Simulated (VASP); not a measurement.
# GaAs (F-43m) in VASP: a series of runs

The runs below take GaAs through single point, with PBE.

Program: VASP 6.6.1. These are calculated values, not measurements. Logs are shortened: lines on timing, memory, paths and dates and some standing lists are left out, and cuts for length are marked.

## 1. The cell of the first run

Symmetry: F-43m, No. 216, cubic system. Conventional cell: a = 5.654 Å, b = 5.654 Å, c = 5.654 Å, α = 90.00°, β = 90.00°, γ = 90.00°. Within 3.2 Å of Ga (site symmetry -43m) lie 4 As at 2.45 Å. As (site symmetry -43m) has 4 Ga at 2.45 Å within 3.2 Å.

## 2. Single point, PBE

Contents of INCAR:

```
PREC = Accurate
ENCUT = 500
EDIFF = 1E-6
ISMEAR = 0
SIGMA = 0.02
LREAL = F
LASPH = T
NELM = 120
ALGO = Normal
ISIF = 2
LWAVE = F
LCHARG = F
GGA = PE
NBANDS = 16
GGA_COMPAT = F
```

Contents of KPOINTS:

```
Automatic mesh
0
Gamma
  18 18 18
```

Contents of POSCAR:

```
GaAs
1.0
    0.0000000000      2.8268500000      2.8268500000
    2.8268500000      0.0000000000      2.8268500000
    2.8268500000      2.8268500000      0.0000000000
Ga As
1 1
Direct
    0.0000000000      0.0000000000      0.0000000000
    0.2500000000      0.2500000000      0.2500000000
```

Potentials or basis: VASP PAW PBE potentials, release 64 (Ga_d, As).

Command:

```
$ cat potpaw_PBE.64/Ga_d/POTCAR potpaw_PBE.64/As/POTCAR > POTCAR
$ mpirun -np 1 vasp_std > vasp.out
```

OUTCAR:

```text
PREC = Accurate
   ENCUT = 500
   EDIFF = 1E-6
   ISMEAR = 0
   LREAL = F
   LASPH = T
   NELM = 120
   ISIF = 2
   GGA = PE

 ion  position               nearest neighbor table
   1  0.000  0.000  0.000-   2 2.45   2 2.45   2 2.45   2 2.45
   2  0.250  0.250  0.250-   1 2.45   1 2.45   1 2.45   1 2.45

  LATTYP: Found a face centered cubic cell.
 ALAT       =     5.6537000000

  Lattice vectors:

 A1 = (   0.0000000000,   2.8268500000,   2.8268500000)
 A2 = (   2.8268500000,   0.0000000000,   2.8268500000)
 A3 = (   2.8268500000,   2.8268500000,   0.0000000000)

Analysis of symmetry for initial positions (statically):
=====================================================================
 Subroutine PRICEL returns:
 Original cell was already a primitive cell.

 Routine SETGRP: Setting up the symmetry group for a
 face centered cubic supercell.

 Subroutine GETGRP returns: Found 24 space group operations
 (whereof 24 operations were pure point group operations)
 out of a pool of 48 trial point group operations.

The static configuration has the point symmetry T_d .

Analysis of symmetry for dynamics (positions and initial velocities):
=====================================================================
 Subroutine PRICEL returns:
 Original cell was already a primitive cell.

 Routine SETGRP: Setting up the symmetry group for a
 face centered cubic supercell.

 Subroutine GETGRP returns: Found 24 space group operations
 (whereof 24 operations were pure point group operations)
 out of a pool of 48 trial point group operations.

The dynamic configuration has the point symmetry T_d .

 Subroutine INISYM returns: Found 24 space group operations
 (whereof 24 operations are pure point group operations),
 and found     1 'primitive' translations

----------------------------------------------------------------------------------------

                                     Primitive cell

  volume of cell :      45.1792

  direct lattice vectors                    reciprocal lattice vectors
     0.000000000  2.826850000  2.826850000    -0.176875321  0.176875321  0.176875321
     2.826850000  0.000000000  2.826850000     0.176875321 -0.176875321  0.176875321
     2.826850000  2.826850000  0.000000000     0.176875321  0.176875321 -0.176875321

  length of vectors
     3.997769609  3.997769609  3.997769609     0.306357042  0.306357042  0.306357042

  position of ions in fractional coordinates (direct lattice)
     0.000000000  0.000000000  0.000000000
     0.250000000  0.250000000  0.250000000

  ion indices of the primitive-cell ions
   primitive index   ion index
                 1           1
                 2           2

----------------------------------------------------------------------------------------

 KPOINTS: Automatic mesh

Automatic generation of k-mesh.
 Grid dimensions read from file:
 generate k-points for:   18   18   18

 Generating k-lattice:

  Cartesian coordinates                     Fractional coordinates (reciprocal lattice)
    -0.009826407  0.009826407  0.009826407     0.055555556  0.000000000  0.000000000
     0.009826407 -0.009826407  0.009826407     0.000000000  0.055555556  0.000000000
     0.009826407  0.009826407 -0.009826407     0.000000000  0.000000000  0.055555556

  Length of vectors
     0.017019836  0.017019836  0.017019836

  Shift w.r.t. Gamma in fractional coordinates (k-lattice)
     0.000000000  0.000000000  0.000000000

 Subroutine IBZKPT returns following result:
 ===========================================

 Found    195 irreducible k-points:

 Following reciprocal coordinates:
            Coordinates               Weight
  0.000000  0.000000  0.000000      1.000000
  0.055556  0.000000  0.000000      8.000000
  0.111111  0.000000  0.000000      8.000000
  0.166667  0.000000  0.000000      8.000000
  0.222222  0.000000  0.000000      8.000000
  0.277778  0.000000  0.000000      8.000000
[... 16 lines left out ...]
 -0.277778  0.055556  0.000000     24.000000
 -0.222222  0.055556  0.000000     24.000000
 [... further k-points ...]
   k-points           NKPTS =    195   k-points in BZ     NKDIM =    195   number of bands    NBANDS=     16
   number of dos      NEDOS =    301   number of ions     NIONS =      2
   total plane-waves  NPLWV =  27000
   dimension x,y,z NGX =    30 NGY =   30 NGZ =   30
   dimension x,y,z NGXF=    60 NGYF=   60 NGZF=   60
   ions per type =               1   1
   NGX,Y,Z   is equivalent  to a cutoff of  12.48, 12.48, 12.48 a.u.
   NGXF,Y,Z  is equivalent  to a cutoff of  24.95, 24.95, 24.95 a.u.
 SYSTEM =  unknown system
   PREC   = accura    normal or accurate (medium, high low for compatibility)
   ISTART =      0    job   : 0-new  1-cont  2-samecut
   ICHARG =      2    charge: 1-file 2-atom 10-const
   ISPIN  =      1    spin polarized calculation?
   LNONCOLLINEAR =      F non collinear calculations
   LSORBIT =      F    spin-orbit coupling
   LASPH  =      T    aspherical Exc in radial PAW
   ENCUT  =  500.0 eV  36.75 Ry    6.06 a.u.   7.29  7.29  7.29*2*pi/ulx,y,z
   NELM   =    120;   NELMIN=  2; NELMDL= -5     # of ELM steps
   EDIFF  = 0.1E-05   stopping-criterion for ELM
   LREAL  =      F    real-space projection
   EDIFFG = 0.1E-04   stopping-criterion for IOM
   NSW    =      0    number of steps for IOM
   IBRION =     -1    ionic relax: 0-MD 1-quasi-New 2-CG
   NFREE  =      0    steps in history (QN), initial steepest desc. (CG)
   ISIF   =      2    stress and relaxation
   ISYM   =      2    0-nonsym 1-usesym 2-fastsym
   POTIM  = 0.5000    time-step for ionic-motion
   TEBEG  =    0.0;   TEEND  =   0.0 temperature during run
   PSTRESS=    0.0 pullay stress
   NELECT =      18.0000    total number of electrons
   NUPDOWN=      -1.0000    fix difference up-down
   EMIN   =  10.00;   EMAX   =-10.00  energy-range for DOS
   EFERMI =   0.00;   METHOD = LEGACY
   ISMEAR =     0;   SIGMA  =   0.02  broadening in eV -4-tet -1-fermi 0-gaus
   EFERMI_NEDOS =   21; number of points for ismear=-14 and -15
   IALGO  =     38    algorithm
   IMIX   =      4    mixing-type and parameters
     AMIX     =   0.40;   BMIX     =  1.00
     AMIX_MAG =   1.60;   BMIX_MAG =  1.00
  volume/ion in A,a.u.               =      22.59       152.44
  Fermi-wavevector in a.u.,A,eV,Ry     =   1.204628  2.276417 19.743799  1.451128
  Thomas-Fermi vector in A             =   2.340347
   LORBIT       =      0    0 simple, 1 ext, 2 COOP (PROOUT), +10 PAW based schemes
   GGA     = PE    functional components
   LHFCALC =     F    Hartree Fock is set to
   AEXX    =    0.0000 exact exchange contribution
   IVDW    =     0    specifies the selected vdW correction
   LEPSILON=     F    determine dielectric tensor
   LRPA    =     F    only Hartree local field effects (RPA)
 non-spin polarized calculation
 Gauss-broadening in eV      SIGMA  =   0.02
  energy-cutoff  :      500.00
  volume of cell :       45.18
 maximum number of plane-waves:      1177
 NGX is ok and might be reduce to    30

 number of electron      17.9999995 magnetization

 Free energy of the ion-electron system (eV)
  ---------------------------------------------------
  ext. energy  EPLUGINS =         0.00000000
  ---------------------------------------------------
  free energy    TOTEN  =        -8.25204248 eV

  energy without entropy =       -8.25204248  energy(sigma->0) =       -8.25204248

 E-fermi :   4.0492     XC(G=0):  -9.5887

 val. band max:        3.9303386255   @ k =   0.0000   0.0000   0.0000
 cond. band min:       4.4511638285   @ k =   0.0000   0.0000   0.0000
 fundamental gap:      0.5208252029
 Fermi energy:         4.0492228041

 k-point     1 :       0.0000    0.0000    0.0000
  band No.  band energies     occupation
      1     -10.8747      2.00000
      2     -10.8747      2.00000
      3     -10.8747      2.00000
      4     -10.7955      2.00000
      5     -10.7955      2.00000
      6      -8.7951      2.00000
[... 8 lines left out ...]
     15      14.0540      0.00000
     16      14.0540      0.00000

 k-point     2 :       0.0556    0.0000    0.0000
  band No.  band energies     occupation
      1     -10.8776      2.00000
      2     -10.8740      2.00000
      3     -10.8740      2.00000
      4     -10.7955      2.00000
      5     -10.7955      2.00000
      6      -8.7586      2.00000
[... 8 lines left out ...]
     15      13.7571      0.00000
     16      13.7571      0.00000

 k-point     3 :       0.1111    0.0000    0.0000
  band No.  band energies     occupation
      1     -10.8856      2.00000
      2     -10.8719      2.00000
      3     -10.8719      2.00000
      4     -10.7956      2.00000
      5     -10.7956      2.00000
      6      -8.6504      2.00000
[... 8 lines left out ...]
     15      13.2981      0.00000
     16      13.2981      0.00000

 k-point     4 :       0.1667    0.0000    0.0000
  band No.  band energies     occupation
      1     -10.8973      2.00000
      2     -10.8688      2.00000
      3     -10.8688      2.00000
      4     -10.7957      2.00000
      5     -10.7957      2.00000
      6      -8.4747      2.00000
[... 8 lines left out ...]
     15      12.9749      0.00000
     16      12.9749      0.00000
[... 324 lines left out ...]
 k-point    22 :      -0.3333    0.0556    0.0000
  band No.  band energies     occupation
      1     -10.9411      2.00000
      2     -10.8579      2.00000
      3     -10.8570      2.00000
      4     -10.7949      2.00000
      5     -10.7927      2.00000
      6      -7.5172      2.00000
[... 8 lines left out ...]
     15      13.2989      0.00000
     16      14.6089      0.00000

 k-point    23 :      -0.2778    0.0556    0.0000
  band No.  band energies     occupation
      1     -10.9300      2.00000
      2     -10.8608      2.00000
      3     -10.8593      2.00000
      4     -10.7961      2.00000
      5     -10.7934      2.00000
      6      -7.8264      2.00000
[... 8 lines left out ...]
     15      12.8993      0.00000
     16      13.9904      0.00000

 k-point    24 :      -0.2222    0.0556    0.0000
  band No.  band energies     occupation
      1     -10.9172      2.00000
      2     -10.8642      2.00000
      3     -10.8623      2.00000
      4     -10.7967      2.00000
      5     -10.7941      2.00000
      6      -8.1197      2.00000
[... 8 lines left out ...]
     15      12.9358      0.00000
     16      13.6788      0.00000

 [... further k-points ...]

------------------------ aborting loop because EDIFF is reached ----------------------------------------

  FORCE on cell =-STRESS in cart. coord.  units (eV):
  Direction    XX          YY          ZZ          XY          YZ          ZX
  --------------------------------------------------------------------------------------
  -------------------------------------------------------------------------------------
  Total        0.9785330      0.9785330      0.9785330     -0.0000000      0.0000000     -0.0000000
  in kB       34.7014627     34.7014627     34.7014627     -0.0000000      0.0000000     -0.0000000
  external PRESSURE =      34.7014627 kB  Pullay stress =       0.0000000 kB

 VOLUME and BASIS-vectors are now :
 -----------------------------------------------------------------------------
  energy-cutoff  :      500.00
  volume of cell :       45.18
      direct lattice vectors                 reciprocal lattice vectors
     0.000000000  2.826850000  2.826850000    -0.176875321  0.176875321  0.176875321
     2.826850000  0.000000000  2.826850000     0.176875321 -0.176875321  0.176875321
     2.826850000  2.826850000  0.000000000     0.176875321  0.176875321 -0.176875321

 POSITION                                       TOTAL-FORCE (eV/Angst)
 -----------------------------------------------------------------------------------
      0.00000      0.00000      0.00000         0.000000      0.000000      0.000000
      1.41342      1.41342      1.41342        -0.000000     -0.000000     -0.000000
 -----------------------------------------------------------------------------------
    total drift:                               -0.000000     -0.000000     -0.000000

  FREE ENERGIE OF THE ION-ELECTRON SYSTEM (eV)
  ---------------------------------------------------
  free  energy   TOTEN  =        -8.2520424774 eV

  energy  without entropy=       -8.2520424774  energy(sigma->0) =       -8.25204248
```

Run time: 83 s. Hardware: 1 thread of Intel Xeon (Emerald Rapids), shared host; peak memory 0.28 GiB.

Results:

| Quantity | Value |
| --- | --- |
| Free energy | -8.2520 eV |
| Pressure | 3.5 GPa |
| Band gap on the k mesh | 0.52 eV |

Caveat: the cell stands under pressure; semilocal functionals underestimate gaps, and a narrow one can read as zero. A k mesh can miss the band edges.

## 3. Single point, PBE

Contents of INCAR:

```
PREC = Accurate
ENCUT = 500
EDIFF = 1E-6
ISMEAR = 0
SIGMA = 0.02
LREAL = False
LASPH = True
NELM = 120
ALGO = Normal
ISIF = 2
LWAVE = False
LCHARG = True
GGA = PE
LELF = True
LVHAR = True
NBANDS = 16
GGA_COMPAT = False
```

Contents of KPOINTS:

```
regular mesh
0
Gamma
  6 6 6
```

POSCAR is that of step 2.

Potentials or basis: VASP PAW PBE potentials, release 64 (Ga_d, As).

Command:

```
$ cat potpaw_PBE.64/Ga_d/POTCAR potpaw_PBE.64/As/POTCAR > POTCAR
$ mpirun -np 1 vasp_std > vasp.out
```

Wall time 13 s (1 thread of Intel Xeon 8481C, shared host); peak memory 0.17 GiB.

Results (log left out):

```yaml
Free_energy: -8.2269 eV
Pressure: 3.4 GPa
Band_gap_on_the_k_mesh: 0.52 eV
```

Levels at points of the mesh, in eV from the valence-band top:
| k point | band 5 | band 6 | band 7 | band 8 | band 9 | band 10 | band 11 | band 12 | band 13 | band 14 |
| --- | --- | --- | --- | --- | --- | --- | --- | --- | --- | --- |
| (0.00, 0.00, 0.00) | -14.74 | -12.73 | 0.00 | 0.00 | 0.00 | 0.52 | 3.72 | 3.72 | 3.72 | 7.58 |
| (0.50, 0.00, 0.00) | -14.74 | -10.96 | -6.64 | -1.14 | -1.14 | 1.00 | 4.63 | 4.63 | 7.75 | 10.40 |
| (0.50, 0.50, 0.00) | -14.73 | -10.22 | -6.82 | -2.68 | -2.68 | 1.46 | 1.65 | 10.16 | 10.16 | 10.98 |

Caveat: the cell stands under pressure; semilocal functionals underestimate gaps, and a narrow one can read as zero.

(Continued in part 2 of 2.)
